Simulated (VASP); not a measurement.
Input of a VASP 6.6.1 run:

File INCAR:

```
SYSTEM = SiC
ALGO = Normal ; EDIFF = 1E-6
ENCUT = 600 ; GGA = CA
GGA_COMPAT = .False. ; ISIF = 2
ISMEAR = -1 ; LASPH = .True.
LCHARG = .True. ; LELF = .True.
LREAL = Auto ; LVHAR = .True.
LWAVE = .False. ; NBANDS = 86
NELM = 120 ; PREC = Accurate
SIGMA = 0.01
```

The input KPOINTS:

```
Automatic mesh
0
Gamma
  1 1 1
  0.25 0.25 0.25
```

Contents of POSCAR:

```
SiC
1.0
    6.1879230296      0.0000000560      0.0000000000
   -3.0939615633      5.3588985123      0.0000000000
    0.0000000000      0.0000000000     10.1287833600
Si C
16 16
Direct
    0.3345557763      0.1657348999      0.9375833803
    0.1657348999      0.3345557763      0.4375833803
    0.0009727514     -0.0013524553      0.6875845531
   -0.0013524553      0.0009727514      0.1875845531
    0.3345557763      0.6657348999      0.9375833803
    0.1657348999      0.8345557763      0.4375833803
    0.0009727514      0.4986475447      0.6875845531
   -0.0013524553      0.5009727514      0.1875845531
    0.8345557763      0.1657348999      0.9375833803
    0.6657348999      0.3345557763      0.4375833803
    0.5009727514     -0.0013524553      0.6875845531
    0.4986475447      0.0009727514      0.1875845531
    0.8345557763      0.6657348999      0.9375833803
    0.6657348999      0.8345557763      0.4375833803
    0.5009727514      0.4986475447      0.6875845531
    0.4986475447      0.5009727514      0.1875845531
    0.3351518761      0.1645618365      0.7501244826
    0.1645618365      0.3351518761      0.2501244826
   -0.0001746882      0.0005500033      0.5007065840
    0.0005500033     -0.0001746882      0.0007065840
    0.3351518761      0.6645618365      0.7501244826
    0.1645618365      0.8351518761      0.2501244826
   -0.0001746882      0.5005500033      0.5007065840
    0.0005500033      0.4998253118      0.0007065840
    0.8351518761      0.1645618365      0.7501244826
    0.6645618365      0.3351518761      0.2501244826
    0.4998253118      0.0005500033      0.5007065840
    0.5005500033     -0.0001746882      0.0007065840
    0.8351518761      0.6645618365      0.7501244826
    0.6645618365      0.8351518761      0.2501244826
    0.4998253118      0.5005500033      0.5007065840
    0.5005500033      0.4998253118      0.0007065840
```

Potentials or basis: VASP PAW LDA potentials, release 64 (Si, C).

Run with:

```console
$ cat potpaw_LDA.64/Si/POTCAR potpaw_LDA.64/C/POTCAR > POTCAR
$ mpirun -np 1 vasp_std > vasp.out
```

Question: Predict the largest force.

Answer: 0.170 eV/Å.

Question: Estimate the band gap on the k mesh.

Answer: 4.09 eV.

Question: Estimate the pressure.

Answer: -8.4 GPa.

Forces on the atoms (eV/Å):
```
Si  -0.090  0.051 -0.003
Si   0.089 -0.052 -0.003
Si   0.077 -0.032 -0.027
Si  -0.066  0.051 -0.027
Si  -0.090  0.051 -0.003
Si   0.089 -0.052 -0.003
Si   0.077 -0.032 -0.027
Si  -0.066  0.051 -0.027
Si  -0.090  0.051 -0.003
Si   0.089 -0.052 -0.003
Si   0.077 -0.032 -0.027
Si  -0.066  0.051 -0.027
Si  -0.090  0.051 -0.003
Si   0.089 -0.052 -0.003
Si   0.077 -0.032 -0.027
Si  -0.066  0.051 -0.027
C   -0.147  0.085  0.014
C    0.147 -0.085  0.014
C   -0.070  0.029  0.016
C    0.060 -0.046  0.016
C   -0.147  0.085  0.014
C    0.147 -0.085  0.014
C   -0.070  0.029  0.016
C    0.060 -0.046  0.016
C   -0.147  0.085  0.014
C    0.147 -0.085  0.014
C   -0.070  0.029  0.016
C    0.060 -0.046  0.016
C   -0.147  0.085  0.014
C    0.147 -0.085  0.014
C   -0.070  0.029  0.016
C    0.060 -0.046  0.016
```

Caveat: the k points lie up to 0.59 Å⁻¹ apart; a shifted mesh leaves out Γ, where band edges can lie. A k mesh can miss the band edges.

Time and hardware: the LDA single point behind this (32 atoms in its input) took 10 min of wall time on one MPI rank of Intel Xeon 8259CL. The host was shared with other jobs.
